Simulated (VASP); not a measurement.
# ZnS (F-43m) in VASP: single point with LDA

Aim: the single point of ZnS with LDA.

All numbers are computed with VASP 6.6.1; they aren't measurements. Logs are shortened: lines on timing, memory, paths and dates and some standing lists are left out, and cuts for length are marked.

### 1 The cell of the first run

Symmetry: F-43m, No. 216, cubic system. Conventional cell: a = 5.297 Å, b = 5.297 Å, c = 5.297 Å, α = 90.00°, β = 90.00°, γ = 90.00°. Zn (site symmetry -43m) has 4 S at 2.29 Å within 3.0 Å. Within 3.0 Å of S (site symmetry -43m) lie 4 Zn at 2.29 Å.

### 2 Single point, LDA

File INCAR:

```
SYSTEM = ZnS
ALGO     = Normal         ! electronic algorithm
EDIFF    = 1E-6           ! SCF threshold, eV
ENCUT    = 500            ! plane-wave cutoff, eV
GGA_COMPAT= .False.      
ISIF     = 2              ! what is computed and relaxed
ISMEAR   = 0              ! smearing method
LASPH    = .True.         ! aspherical terms in the spheres
LCHARG   = .True.         ! write CHGCAR
LELF     = .True.         ! ELF
LREAL    = .False.        ! projectors in reciprocal space
LVHAR    = .True.       
LWAVE    = .False.        ! write WAVECAR
NBANDS   = 16             ! bands
NELM     = 120            ! most SCF steps
PREC     = Accurate       ! precision mode
SIGMA    = 0.02           ! smearing width, eV
```

File KPOINTS:

```
k-points
0
Gamma
  10 10 10
  0 0 0
```

File POSCAR:

```
ZnS
1.0
    0.0000000000      2.6484239287      2.6484239287
    2.6484239287      0.0000000000      2.6484239287
    2.6484239287      2.6484239287      0.0000000000
Zn S
1 1
Direct
    0.0000000000      0.0000000000      0.0000000000
    0.7500000000      0.7500000000      0.7500000000
```

Potentials or basis: VASP PAW LDA potentials, release 64 (Zn, S).

Started as:

```sh
$ cat potpaw_LDA.64/Zn/POTCAR potpaw_LDA.64/S/POTCAR > POTCAR
$ mpirun -np 1 vasp_std > vasp.out
```

OUTCAR:

```text
SYSTEM = ZnS
   EDIFF = 1E-6
   ENCUT = 500
   ISIF = 2
   ISMEAR = 0
   LASPH = .True.
   LREAL = .False.
   NELM = 120
   PREC = Accurate

 ion  position               nearest neighbor table
   1  0.000  0.000  0.000-   2 2.29   2 2.29   2 2.29   2 2.29
   2  0.750  0.750  0.750-   1 2.29   1 2.29   1 2.29   1 2.29

  LATTYP: Found a face centered cubic cell.
 ALAT       =     5.2968478574

  Lattice vectors:

 A1 = (   0.0000000000,   2.6484239287,   2.6484239287)
 A2 = (   2.6484239287,   0.0000000000,   2.6484239287)
 A3 = (   2.6484239287,   2.6484239287,   0.0000000000)

Analysis of symmetry for initial positions (statically):
=====================================================================
 Subroutine PRICEL returns:
 Original cell was already a primitive cell.

 Routine SETGRP: Setting up the symmetry group for a
 face centered cubic supercell.

 Subroutine GETGRP returns: Found 24 space group operations
 (whereof 24 operations were pure point group operations)
 out of a pool of 48 trial point group operations.

The static configuration has the point symmetry T_d .

Analysis of symmetry for dynamics (positions and initial velocities):
=====================================================================
 Subroutine PRICEL returns:
 Original cell was already a primitive cell.

 Routine SETGRP: Setting up the symmetry group for a
 face centered cubic supercell.

 Subroutine GETGRP returns: Found 24 space group operations
 (whereof 24 operations were pure point group operations)
 out of a pool of 48 trial point group operations.

The dynamic configuration has the point symmetry T_d .

 Subroutine INISYM returns: Found 24 space group operations
 (whereof 24 operations are pure point group operations),
 and found     1 'primitive' translations

----------------------------------------------------------------------------------------

                                     Primitive cell

  volume of cell :      37.1529

  direct lattice vectors                    reciprocal lattice vectors
     0.000000000  2.648423929  2.648423929    -0.188791528  0.188791528  0.188791528
     2.648423929  0.000000000  2.648423929     0.188791528 -0.188791528  0.188791528
     2.648423929  2.648423929  0.000000000     0.188791528  0.188791528 -0.188791528

  length of vectors
     3.745437039  3.745437039  3.745437039     0.326996518  0.326996518  0.326996518

  position of ions in fractional coordinates (direct lattice)
     0.000000000  0.000000000  0.000000000
     0.750000000  0.750000000  0.750000000

  ion indices of the primitive-cell ions
   primitive index   ion index
                 1           1
                 2           2

----------------------------------------------------------------------------------------

 KPOINTS: k-points

Automatic generation of k-mesh.
 Grid dimensions read from file:
 generate k-points for:   10   10   10

 Generating k-lattice:

  Cartesian coordinates                     Fractional coordinates (reciprocal lattice)
    -0.018879153  0.018879153  0.018879153     0.100000000  0.000000000  0.000000000
     0.018879153 -0.018879153  0.018879153     0.000000000  0.100000000  0.000000000
     0.018879153  0.018879153 -0.018879153     0.000000000  0.000000000  0.100000000

  Length of vectors
     0.032699652  0.032699652  0.032699652

  Shift w.r.t. Gamma in fractional coordinates (k-lattice)
     0.000000000  0.000000000  0.000000000

 Subroutine IBZKPT returns following result:
 ===========================================

 Found     47 irreducible k-points:

 Following reciprocal coordinates:
            Coordinates               Weight
  0.000000  0.000000  0.000000      1.000000
  0.100000  0.000000  0.000000      8.000000
  0.200000  0.000000  0.000000      8.000000
  0.300000  0.000000  0.000000      8.000000
  0.400000  0.000000  0.000000      8.000000
  0.500000  0.000000  0.000000      4.000000
[... 16 lines left out ...]
  0.300000  0.300000  0.000000      6.000000
  0.400000  0.300000  0.000000     24.000000
 [... further k-points ...]
   k-points           NKPTS =     47   k-points in BZ     NKDIM =     47   number of bands    NBANDS=     16
   number of dos      NEDOS =    301   number of ions     NIONS =      2
   total plane-waves  NPLWV =  21952
   dimension x,y,z NGX =    28 NGY =   28 NGZ =   28
   dimension x,y,z NGXF=    56 NGYF=   56 NGZF=   56
   ions per type =               1   1
   NGX,Y,Z   is equivalent  to a cutoff of  12.43, 12.43, 12.43 a.u.
   NGXF,Y,Z  is equivalent  to a cutoff of  24.86, 24.86, 24.86 a.u.
 SYSTEM =  ZnS
   PREC   = accura    normal or accurate (medium, high low for compatibility)
   ISTART =      0    job   : 0-new  1-cont  2-samecut
   ICHARG =      2    charge: 1-file 2-atom 10-const
   ISPIN  =      1    spin polarized calculation?
   LNONCOLLINEAR =      F non collinear calculations
   LSORBIT =      F    spin-orbit coupling
   LASPH  =      T    aspherical Exc in radial PAW
   ENCUT  =  500.0 eV  36.75 Ry    6.06 a.u.   6.83  6.83  6.83*2*pi/ulx,y,z
   NELM   =    120;   NELMIN=  2; NELMDL= -5     # of ELM steps
   EDIFF  = 0.1E-05   stopping-criterion for ELM
   LREAL  =      F    real-space projection
   EDIFFG = 0.1E-04   stopping-criterion for IOM
   NSW    =      0    number of steps for IOM
   IBRION =     -1    ionic relax: 0-MD 1-quasi-New 2-CG
   NFREE  =      0    steps in history (QN), initial steepest desc. (CG)
   ISIF   =      2    stress and relaxation
   ISYM   =      2    0-nonsym 1-usesym 2-fastsym
   POTIM  = 0.5000    time-step for ionic-motion
   TEBEG  =    0.0;   TEEND  =   0.0 temperature during run
   PSTRESS=    0.0 pullay stress
   NELECT =      18.0000    total number of electrons
   NUPDOWN=      -1.0000    fix difference up-down
   EMIN   =  10.00;   EMAX   =-10.00  energy-range for DOS
   EFERMI =   0.00;   METHOD = LEGACY
   ISMEAR =     0;   SIGMA  =   0.02  broadening in eV -4-tet -1-fermi 0-gaus
   EFERMI_NEDOS =   21; number of points for ismear=-14 and -15
   IALGO  =     38    algorithm
   IMIX   =      4    mixing-type and parameters
     AMIX     =   0.40;   BMIX     =  1.00
     AMIX_MAG =   1.60;   BMIX_MAG =  1.00
  volume/ion in A,a.u.               =      18.58       125.36
  Fermi-wavevector in a.u.,A,eV,Ry     =   1.285784  2.429780 22.493718  1.653242
  Thomas-Fermi vector in A             =   2.417898
   LORBIT       =      0    0 simple, 1 ext, 2 COOP (PROOUT), +10 PAW based schemes
   GGA     = CA    functional components
   LHFCALC =     F    Hartree Fock is set to
   AEXX    =    0.0000 exact exchange contribution
   IVDW    =     0    specifies the selected vdW correction
   LEPSILON=     F    determine dielectric tensor
   LRPA    =     F    only Hartree local field effects (RPA)
 non-spin polarized calculation
 Gauss-broadening in eV      SIGMA  =   0.02
  energy-cutoff  :      500.00
  volume of cell :       37.15
 maximum number of plane-waves:       960
   NGX = 13   NGY = 13   NGZ = 13

 number of electron      18.0000014 magnetization

 Free energy of the ion-electron system (eV)
  ---------------------------------------------------
  ext. energy  EPLUGINS =         0.00000000
  ---------------------------------------------------
  free energy    TOTEN  =        -8.20775968 eV

  energy without entropy =       -8.20775968  energy(sigma->0) =       -8.20775968

 E-fermi :   2.6417     XC(G=0): -10.3163

 val. band max:        2.5130584892   @ k =   0.0000   0.0000   0.0000
 cond. band min:       4.6731562614   @ k =   0.0000   0.0000   0.0000
 fundamental gap:      2.1600977722
 Fermi energy:         2.6416836376

 k-point     1 :       0.0000    0.0000    0.0000
  band No.  band energies     occupation
      1     -11.0343      2.00000
      2      -4.2434      2.00000
      3      -4.2434      2.00000
      4      -4.2434      2.00000
      5      -3.6902      2.00000
      6      -3.6902      2.00000
[... 8 lines left out ...]
     15      14.3392      0.00000
     16      14.3726      0.00000

 k-point     2 :       0.1000    0.0000    0.0000
  band No.  band energies     occupation
      1     -10.9489      2.00000
      2      -4.2467      2.00000
      3      -4.2280      2.00000
      4      -4.2280      2.00000
      5      -3.6918      2.00000
      6      -3.6918      2.00000
[... 8 lines left out ...]
     15      13.8378      0.00000
     16      14.9733      0.00000

 k-point     3 :       0.2000    0.0000    0.0000
  band No.  band energies     occupation
      1     -10.7119      2.00000
      2      -4.2367      2.00000
      3      -4.1901      2.00000
      4      -4.1901      2.00000
      5      -3.6922      2.00000
      6      -3.6922      2.00000
[... 8 lines left out ...]
     15      13.3790      0.00000
     16      14.9242      0.00000

 k-point     4 :       0.3000    0.0000    0.0000
  band No.  band energies     occupation
      1     -10.3866      2.00000
      2      -4.1551      2.00000
      3      -4.1500      2.00000
      4      -4.1500      2.00000
      5      -3.6827      2.00000
      6      -3.6827      2.00000
[... 8 lines left out ...]
     15      13.7758      0.00000
     16      14.3409      0.00000
[... 324 lines left out ...]
 k-point    22 :      -0.2000    0.2000    0.0000
  band No.  band energies     occupation
      1     -10.2766      2.00000
      2      -4.1537      2.00000
      3      -4.1214      2.00000
      4      -4.1171      2.00000
      5      -3.7167      2.00000
      6      -3.6468      2.00000
[... 8 lines left out ...]
     15      15.5094      0.00000
     16      17.2162      0.00000

 k-point    23 :       0.3000    0.3000    0.0000
  band No.  band energies     occupation
      1     -10.1689      2.00000
      2      -4.3282      2.00000
      3      -4.0209      2.00000
      4      -4.0209      2.00000
      5      -3.7306      2.00000
      6      -3.6328      2.00000
[... 8 lines left out ...]
     15      15.4418      0.00000
     16      19.4160      0.00000

 k-point    24 :       0.4000    0.3000    0.0000
  band No.  band energies     occupation
      1      -9.9342      2.00000
      2      -4.2958      2.00000
      3      -3.9706      2.00000
      4      -3.9632      2.00000
      5      -3.6686      2.00000
      6      -3.6239      2.00000
[... 8 lines left out ...]
     15      16.0164      0.00000
     16      18.6384      0.00000

 [... further k-points ...]

------------------------ aborting loop because EDIFF is reached ----------------------------------------

  FORCE on cell =-STRESS in cart. coord.  units (eV):
  Direction    XX          YY          ZZ          XY          YZ          ZX
  --------------------------------------------------------------------------------------
  -------------------------------------------------------------------------------------
  Total        0.0510862      0.0510862      0.0510862     -0.0000000     -0.0000000      0.0000000
  in kB        2.2030357      2.2030357      2.2030357     -0.0000000     -0.0000000      0.0000000
  external PRESSURE =       2.2030357 kB  Pullay stress =       0.0000000 kB

 VOLUME and BASIS-vectors are now :
 -----------------------------------------------------------------------------
  energy-cutoff  :      500.00
  volume of cell :       37.15
      direct lattice vectors                 reciprocal lattice vectors
     0.000000000  2.648423929  2.648423929    -0.188791528  0.188791528  0.188791528
     2.648423929  0.000000000  2.648423929     0.188791528 -0.188791528  0.188791528
     2.648423929  2.648423929  0.000000000     0.188791528  0.188791528 -0.188791528

 POSITION                                       TOTAL-FORCE (eV/Angst)
 -----------------------------------------------------------------------------------
      0.00000      0.00000      0.00000        -0.000000     -0.000000     -0.000000
      3.97264      3.97264      3.97264         0.000000      0.000000      0.000000
 -----------------------------------------------------------------------------------
    total drift:                               -0.000001     -0.000001     -0.000001

  FREE ENERGIE OF THE ION-ELECTRON SYSTEM (eV)
  ---------------------------------------------------
  free  energy   TOTEN  =        -8.2077596751 eV

  energy  without entropy=       -8.2077596751  energy(sigma->0) =       -8.20775968
```

It used 20 s of CPU time on 1 thread of Intel(R) Xeon(R) Processor (Emerald Rapids), on a shared host.

What came out:

* Free energy: -8.2078 eV
* Pressure: 0.2 GPa
* Band gap on the k mesh: 2.16 eV
